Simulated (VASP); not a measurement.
# SiB5 (P-6m2) in VASP: notebook

Runs on SiB5. Level: PBE. Tasks: single point, relaxation of cell and atoms.

Everything below comes from runs of VASP 6.6.1. Logs are shortened: lines on timing, memory, paths and dates and some standing lists are left out, and cuts for length are marked.

**1. The cell of the first run**

Symmetry: P-6m2, No. 187, hexagonal system. The conventional cell has a = 2.899 Å, b = 2.899 Å, c = 6.448 Å, α = 90.00°, β = 90.00°, γ = 120.00°. Si (site symmetry -6m2) has 8 B at 2.20 to 2.31 Å and 6 Si at 2.90 Å within 2.9 Å. Within 2.2 Å of B (site symmetry 3m) lie 4 B at 1.63 to 1.78 Å. Within 2.4 Å of B (site symmetry 3m) lie 7 B at 1.78 to 2.04 Å and 1 Si at 2.20 Å. Within 2.2 Å of B (site symmetry -6m2) lie 8 B at 1.63 to 1.96 Å.

The cell was generated, and may not be a known phase.

**2. Single point, PBE**

INCAR reads:

```
SYSTEM = SiB5
PREC = Accurate
ENCUT = 500
EDIFF = 1E-6
ISMEAR = 0
SIGMA = 0.1
LREAL = .False.
LASPH = .True.
NELM = 120
ALGO = Normal
ISIF = 2
LWAVE = .False.
LCHARG = .False.
GGA = PE
NBANDS = 18
GGA_COMPAT = .False.
```

KPOINTS reads:

```
regular mesh
0
Gamma
  6 6 2
  0 0 0
```

POSCAR reads:

```
SiB5
1.0
    2.8989438375      0.0000000000      0.0000000000
   -1.4494719188      2.5105590075      0.0000000000
    0.0000000000      0.0000000000      6.4479234525
Si B
1 5
Direct
    0.6666666667      0.3333333333      0.0000000000
    0.0000000000      0.0000000000      0.7522686438
    0.6666666667      0.3333333333      0.6581831434
    0.0000000000      0.0000000000      0.5000000000
    0.6666666667      0.3333333333      0.3418168566
    0.0000000000      0.0000000000      0.2477313562
```

Potentials or basis: VASP PAW PBE potentials, release 64 (Si, B).

Command:

```bash
$ cat potpaw_PBE.64/Si/POTCAR potpaw_PBE.64/B/POTCAR > POTCAR
$ mpirun -np 1 vasp_std > vasp.out
```

OUTCAR:

```text
SYSTEM = SiB5
   PREC = Accurate
   ENCUT = 500
   EDIFF = 1E-6
   ISMEAR = 0
   LREAL = .False.
   LASPH = .True.
   NELM = 120
   ISIF = 2
   GGA = PE

 ion  position               nearest neighbor table
   1  0.667  0.333  0.000-   3 2.20   5 2.20   2 2.31   6 2.31   2 2.31   6 2.31   2 2.31   6 2.31

   2  0.000  0.000  0.752-   4 1.63   3 1.78   3 1.78   3 1.78   1 2.31   1 2.31   1 2.31
   3  0.667  0.333  0.658-   2 1.78   2 1.78   2 1.78   4 1.96   4 1.96   4 1.96   5 2.04   1 2.20

   4  0.000  0.000  0.500-   2 1.63   6 1.63   5 1.96   3 1.96   3 1.96   5 1.96   3 1.96   5 1.96

   5  0.667  0.333  0.342-   6 1.78   6 1.78   6 1.78   4 1.96   4 1.96   4 1.96   3 2.04   1 2.20

   6  0.000  0.000  0.248-   4 1.63   5 1.78   5 1.78   5 1.78   1 2.31   1 2.31   1 2.31

  LATTYP: Found a hexagonal cell.
 ALAT       =     2.8989438375
 C/A-ratio  =     2.2242319320

  Lattice vectors:

 A1 = (   2.8989438375,   0.0000000000,   0.0000000000)
 A2 = (  -1.4494719188,   2.5105590075,   0.0000000000)
 A3 = (   0.0000000000,   0.0000000000,   6.4479234525)

Analysis of symmetry for initial positions (statically):
=====================================================================
 Subroutine PRICEL returns:
 Original cell was already a primitive cell.

 Routine SETGRP: Setting up the symmetry group for a
 hexagonal supercell.

 Subroutine GETGRP returns: Found 12 space group operations
 (whereof 12 operations were pure point group operations)
 out of a pool of 24 trial point group operations.

The static configuration has the point symmetry D_3h.

Analysis of symmetry for dynamics (positions and initial velocities):
=====================================================================
 Subroutine PRICEL returns:
 Original cell was already a primitive cell.

 Routine SETGRP: Setting up the symmetry group for a
 hexagonal supercell.

 Subroutine GETGRP returns: Found 12 space group operations
 (whereof 12 operations were pure point group operations)
 out of a pool of 24 trial point group operations.

The dynamic configuration has the point symmetry D_3h.

 Subroutine INISYM returns: Found 12 space group operations
 (whereof 12 operations are pure point group operations),
 and found     1 'primitive' translations

----------------------------------------------------------------------------------------

                                     Primitive cell

  volume of cell :      46.9278

  direct lattice vectors                    reciprocal lattice vectors
     2.898943838  0.000000000  0.000000000     0.344953216  0.199158832  0.000000000
    -1.449471919  2.510559007  0.000000000     0.000000000  0.398317664  0.000000000
     0.000000000  0.000000000  6.447923453     0.000000000  0.000000000  0.155088690

  length of vectors
     2.898943838  2.898943838  6.447923453     0.398317664  0.398317664  0.155088690

  position of ions in fractional coordinates (direct lattice)
     0.666666667  0.333333333  0.000000000
     0.000000000  0.000000000  0.752268644
     0.666666667  0.333333333  0.658183143
     0.000000000  0.000000000  0.500000000
     0.666666667  0.333333333  0.341816857
     0.000000000  0.000000000  0.247731356

  ion indices of the primitive-cell ions
   primitive index   ion index
                 1           1
                 2           2
                 3           3
                 4           4
                 5           5
                 6           6

----------------------------------------------------------------------------------------

 KPOINTS: regular mesh

Automatic generation of k-mesh.
 Grid dimensions read from file:
 generate k-points for:    6    6    2

 Generating k-lattice:

  Cartesian coordinates                     Fractional coordinates (reciprocal lattice)
     0.057492203  0.033193139  0.000000000     0.166666667  0.000000000  0.000000000
     0.000000000  0.066386277  0.000000000     0.000000000  0.166666667  0.000000000
     0.000000000  0.000000000  0.077544345     0.000000000  0.000000000  0.500000000

  Length of vectors
     0.066386277  0.066386277  0.077544345

  Shift w.r.t. Gamma in fractional coordinates (k-lattice)
     0.000000000  0.000000000  0.000000000

 Subroutine IBZKPT returns following result:
 ===========================================

 Found     14 irreducible k-points:

 Following reciprocal coordinates:
            Coordinates               Weight
  0.000000  0.000000  0.000000      1.000000
  0.166667  0.000000  0.000000      6.000000
  0.333333 -0.000000  0.000000      6.000000
  0.500000  0.000000  0.000000      3.000000
  0.166667  0.166667  0.000000      6.000000
  0.333333  0.166667  0.000000     12.000000
  0.333333  0.333333  0.000000      2.000000
  0.000000  0.000000  0.500000      1.000000
  0.166667  0.000000  0.500000      6.000000
  0.333333 -0.000000  0.500000      6.000000
  0.500000  0.000000  0.500000      3.000000
  0.166667  0.166667  0.500000      6.000000
  0.333333  0.166667  0.500000     12.000000
  0.333333  0.333333  0.500000      2.000000
   k-points           NKPTS =     14   k-points in BZ     NKDIM =     14   number of bands    NBANDS=     18
   number of dos      NEDOS =    301   number of ions     NIONS =      6
   total plane-waves  NPLWV =  27648
   dimension x,y,z NGX =    24 NGY =   24 NGZ =   48
   dimension x,y,z NGXF=    48 NGYF=   48 NGZF=   96
   ions per type =               1   5
   NGX,Y,Z   is equivalent  to a cutoff of  13.76, 13.76, 12.38 a.u.
   NGXF,Y,Z  is equivalent  to a cutoff of  27.53, 27.53, 24.75 a.u.
 SYSTEM =  SiB5
   PREC   = accura    normal or accurate (medium, high low for compatibility)
   ISTART =      0    job   : 0-new  1-cont  2-samecut
   ICHARG =      2    charge: 1-file 2-atom 10-const
   ISPIN  =      1    spin polarized calculation?
   LNONCOLLINEAR =      F non collinear calculations
   LSORBIT =      F    spin-orbit coupling
   LASPH  =      T    aspherical Exc in radial PAW
   ENCUT  =  500.0 eV  36.75 Ry    6.06 a.u.   5.29  5.29 11.76*2*pi/ulx,y,z
   NELM   =    120;   NELMIN=  2; NELMDL= -5     # of ELM steps
   EDIFF  = 0.1E-05   stopping-criterion for ELM
   LREAL  =      F    real-space projection
   EDIFFG = 0.1E-04   stopping-criterion for IOM
   NSW    =      0    number of steps for IOM
   IBRION =     -1    ionic relax: 0-MD 1-quasi-New 2-CG
   NFREE  =      0    steps in history (QN), initial steepest desc. (CG)
   ISIF   =      2    stress and relaxation
   ISYM   =      2    0-nonsym 1-usesym 2-fastsym
   POTIM  = 0.5000    time-step for ionic-motion
   TEBEG  =    0.0;   TEEND  =   0.0 temperature during run
   PSTRESS=    0.0 pullay stress
   NELECT =      19.0000    total number of electrons
   NUPDOWN=      -1.0000    fix difference up-down
   EMIN   =  10.00;   EMAX   =-10.00  energy-range for DOS
   EFERMI =   0.00;   METHOD = LEGACY
   ISMEAR =     0;   SIGMA  =   0.10  broadening in eV -4-tet -1-fermi 0-gaus
   EFERMI_NEDOS =   21; number of points for ismear=-14 and -15
   IALGO  =     38    algorithm
   IMIX   =      4    mixing-type and parameters
     AMIX     =   0.40;   BMIX     =  1.00
     AMIX_MAG =   1.60;   BMIX_MAG =  1.00
  volume/ion in A,a.u.               =       7.82        52.78
  Fermi-wavevector in a.u.,A,eV,Ry     =   1.211107  2.288661 19.956769  1.466781
  Thomas-Fermi vector in A             =   2.346633
   LORBIT       =      0    0 simple, 1 ext, 2 COOP (PROOUT), +10 PAW based schemes
   GGA     = PE    functional components
   LHFCALC =     F    Hartree Fock is set to
   AEXX    =    0.0000 exact exchange contribution
   IVDW    =     0    specifies the selected vdW correction
   LEPSILON=     F    determine dielectric tensor
   LRPA    =     F    only Hartree local field effects (RPA)
 non-spin polarized calculation
 Gauss-broadening in eV      SIGMA  =   0.10
  energy-cutoff  :      500.00
  volume of cell :       46.93
 maximum number of plane-waves:      1204
 NGX is ok and might be reduce to    24
   NGX = 11   NGY = 11   NGZ = 23

 number of electron      19.0000001 magnetization

 Free energy of the ion-electron system (eV)
  ---------------------------------------------------
  ext. energy  EPLUGINS =         0.00000000
  ---------------------------------------------------
  free energy    TOTEN  =       -36.39068077 eV

  energy without entropy =      -36.38738851  energy(sigma->0) =      -36.38903464

 E-fermi :   8.5815     XC(G=0): -11.9313

 val. band max:        8.5034822088   @ k =   0.1667   0.1667   0.0000
 cond. band min:       8.9493584330   @ k =   0.0000   0.0000   0.5000
 fundamental gap:      0.4458762242
 Fermi energy:         8.5814884191

 k-point     1 :       0.0000    0.0000    0.0000
  band No.  band energies     occupation
      1      -8.0097      2.00000
      2      -5.0513      2.00000
      3      -4.3450      2.00000
      4       2.5749      2.00000
      5       5.1118      2.00000
      6       6.5630      2.00000
[... 10 lines left out ...]
     17      16.1766      0.00000
     18      16.7872      0.00000

 k-point     2 :       0.1667    0.0000    0.0000
  band No.  band energies     occupation
      1      -7.4892      2.00000
      2      -4.5652      2.00000
      3      -3.7685      2.00000
      4       2.8008      2.00000
      5       4.0604      2.00000
      6       5.4454      2.00000
[... 10 lines left out ...]
     17      16.5860      0.00000
     18      17.5947      0.00000

 k-point     3 :       0.3333   -0.0000    0.0000
  band No.  band energies     occupation
      1      -5.9551      2.00000
      2      -3.1477      2.00000
      3      -2.1044      2.00000
      4       0.2525      2.00000
      5       2.0987      2.00000
      6       4.2550      2.00000
[... 202 lines left out ...]
 k-point    13 :       0.3333    0.1667    0.5000
  band No.  band energies     occupation
      1      -4.3023      2.00000
      2      -2.7545      2.00000
      3      -1.1379      2.00000
      4       0.1302      2.00000
      5       2.0643      2.00000
      6       2.1348      2.00000
[... 10 lines left out ...]
     17      17.3795      0.00000
     18      18.1224      0.00000

 k-point    14 :       0.3333    0.3333    0.5000
  band No.  band energies     occupation
      1      -2.7025      2.00000
      2      -1.9574      2.00000
      3      -0.9235      2.00000
      4      -0.6870      2.00000
      5       0.1871      2.00000
      6       1.9238      2.00000
[... 10 lines left out ...]
     17      19.2316      0.00000
     18      19.3533      0.00000

------------------------ aborting loop because EDIFF is reached ----------------------------------------

  FORCE on cell =-STRESS in cart. coord.  units (eV):
  Direction    XX          YY          ZZ          XY          YZ          ZX
  --------------------------------------------------------------------------------------
  -------------------------------------------------------------------------------------
  Total        0.0477302      0.0477302      0.0489887     -0.0000000      0.0000000      0.0000000
  in kB        1.6295738      1.6295738      1.6725389     -0.0000000      0.0000000      0.0000000
  external PRESSURE =       1.6438955 kB  Pullay stress =       0.0000000 kB

 VOLUME and BASIS-vectors are now :
 -----------------------------------------------------------------------------
  energy-cutoff  :      500.00
  volume of cell :       46.93
      direct lattice vectors                 reciprocal lattice vectors
     2.898943838  0.000000000  0.000000000     0.344953216  0.199158832  0.000000000
    -1.449471919  2.510559007  0.000000000     0.000000000  0.398317664  0.000000000
     0.000000000  0.000000000  6.447923453     0.000000000  0.000000000  0.155088690

 POSITION                                       TOTAL-FORCE (eV/Angst)
 -----------------------------------------------------------------------------------
      1.44947      0.83685      0.00000         0.000000      0.000000     -0.000000
      0.00000      0.00000      4.85057         0.000000      0.000000      0.028018
      1.44947      0.83685      4.24391        -0.000000     -0.000000      0.012300
      0.00000      0.00000      3.22396         0.000000      0.000000     -0.000000
      1.44947      0.83685      2.20401        -0.000000     -0.000000     -0.012300
      0.00000      0.00000      1.59735         0.000000      0.000000     -0.028018
 -----------------------------------------------------------------------------------
    total drift:                               -0.000000      0.000000     -0.000000

  FREE ENERGIE OF THE ION-ELECTRON SYSTEM (eV)
  ---------------------------------------------------
  free  energy   TOTEN  =       -36.3906807685 eV

  energy  without entropy=      -36.3873885128  energy(sigma->0) =      -36.38903464
```

Wall time 10 s (1 thread of Intel Xeon 8481C, shared host); peak memory 0.16 GiB.

What came out:

- Free energy: -36.3907 eV
- Pressure: 0.2 GPa
- Largest force: 0.028 eV/Å
- Band gap on the k mesh: zero (an odd number of electrons rules out a gap without spin polarisation)

Forces in eV/Å, atoms in the order of the input:
```
Si   0.000  0.000  0.000
B    0.000  0.000  0.028
B    0.000  0.000  0.012
B    0.000  0.000  0.000
B    0.000  0.000 -0.012
B    0.000  0.000 -0.028
```

Caveat: the k points lie up to 0.49 Å⁻¹ apart, too coarse for converged energies and pressures of a metal; an odd number of electrons without spin polarisation forces a metal; a magnetic or distorted state may lie lower.

**3. Relaxation of cell and atoms, PBE**

This run uses another cell than the first one, of 11.44 Å³/atom.

INCAR reads:

```
SYSTEM = SiB5
PREC     = Accurate       ! precision mode
ENCUT    = 500            ! plane-wave cutoff, eV
EDIFF    = 1E-7           ! SCF threshold, eV
ISMEAR   = 0              ! smearing method
SIGMA    = 0.1            ! smearing width, eV
LREAL    = .FALSE.        ! projectors in reciprocal space
LASPH    = .TRUE.         ! aspherical terms in the spheres
NELM     = 120            ! most SCF steps
ALGO     = Normal         ! electronic algorithm
ISIF     = 3              ! what is computed and relaxed
LWAVE    = .FALSE.        ! write WAVECAR
LCHARG   = .FALSE.        ! write CHGCAR
GGA      = PE             ! functional
IBRION   = 2              ! ionic algorithm
NSW      = 90             ! ionic steps
EDIFFG   = -0.04          ! ionic threshold
GGA_COMPAT= .FALSE.      
NELMIN   = 4
```

KPOINTS reads:

```
Automatic mesh
0
G
  6 6 2
  0 0 0
```

POSCAR reads:

```
SiB5
1.0
    2.5117132800      0.0000000000      0.0000000000
   -1.2558566400      2.1752075100      0.0000000000
    0.0000000000      0.0000000000     12.5584411900
Si B
1 5
Direct
    0.6666666700      0.3333333300      0.0000000000
    0.0000000000      0.0000000000      0.8411920100
    0.6666666700      0.3333333300      0.6684820100
    0.0000000000      0.0000000000      0.5000000000
    0.6666666700      0.3333333300      0.3315179900
    0.0000000000      0.0000000000      0.1588079900
```

Potentials or basis: VASP PAW PBE potentials, release 64 (Si, B).

Command:

```bash
$ cat potpaw_PBE.64/Si/POTCAR potpaw_PBE.64/B/POTCAR > POTCAR
$ mpirun -np 1 vasp_std > vasp.out
```

It took 5.7 min on 1 thread of Intel Xeon 8481C, shared host; peak memory 0.18 GiB.

It converged, with:

| Item | Value |
| --- | --- |
| Free energy | -36.3929 eV |
| Relaxed volume | 7.84 Å³/atom |
| Relaxed cell | a = 2.901 Å, b = 2.901 Å, c = 6.450 Å, α = 90.00°, β = 90.00°, γ = 120.00° |
| Space group after relaxing (to 0.1 Å) | P-6m2 (No. 187) |
| Pressure after relaxing | -0.2 GPa |
| Largest force after relaxing | 0.012 eV/Å |
| Band gap on the k mesh | zero (an odd number of electrons rules out a gap without spin polarisation) |

Forces in eV/Å, atoms in the order of the input:
```
Si   0.000  0.000  0.000
B    0.000  0.000  0.012
B    0.000  0.000  0.000
B    0.000  0.000  0.000
B    0.000  0.000  0.000
B    0.000  0.000 -0.012
```

Stress tensor (GPa, compression positive):
```
-0.25  0.00  0.00
 0.00 -0.25  0.00
 0.00  0.00 -0.08
```

Final structure:
```cif
data_structure
_symmetry_space_group_name_H-M 'P 1'
_symmetry_Int_Tables_number 1
_cell_length_a 2.9013
_cell_length_b 2.9013
_cell_length_c 6.4502
_cell_angle_alpha 90.000
_cell_angle_beta 90.000
_cell_angle_gamma 120.000
_cell_volume 47.02
loop_
_atom_site_label
_atom_site_type_symbol
_atom_site_fract_x
_atom_site_fract_y
_atom_site_fract_z
_atom_site_occupancy
Si1 Si 0.66667 0.33333 0.00000 1
B1 B 0.00000 0.00000 0.75230 1
B2 B 0.66667 0.33333 0.65850 1
B3 B 0.00000 0.00000 0.50000 1
B4 B 0.66667 0.33333 0.34150 1
B5 B 0.00000 0.00000 0.24770 1
```

Levels at points of the mesh, in eV from the Fermi level:
```tsv
k point	band 6	band 7	band 8	band 9	band 10	band 11	band 12	band 13
(0.00, 0.00, 0.00)	-2.01	-2.01	0.65	0.65	4.69	4.87	4.87	5.39
(0.50, 0.00, 0.00)	-6.73	-4.82	-2.34	-2.05	-0.10	2.11	2.61	2.68
(0.00, 0.00, 0.50)	-1.93	0.36	0.36	0.68	1.50	5.15	5.15	6.69
(0.50, 0.00, 0.50)	-6.24	-4.71	-2.73	-2.62	-2.48	2.90	3.16	4.32
```

Caveat: the k points lie up to 0.49 Å⁻¹ apart in the final cell, too coarse for converged energies and pressures of a metal; the volume moved by over 15 % at a fixed basis, so the end points are rough; an odd number of electrons without spin polarisation forces a metal; a magnetic or distorted state may lie lower.

The gap in the log of VASP goes by the Fermi energy; the results here count the filled bands.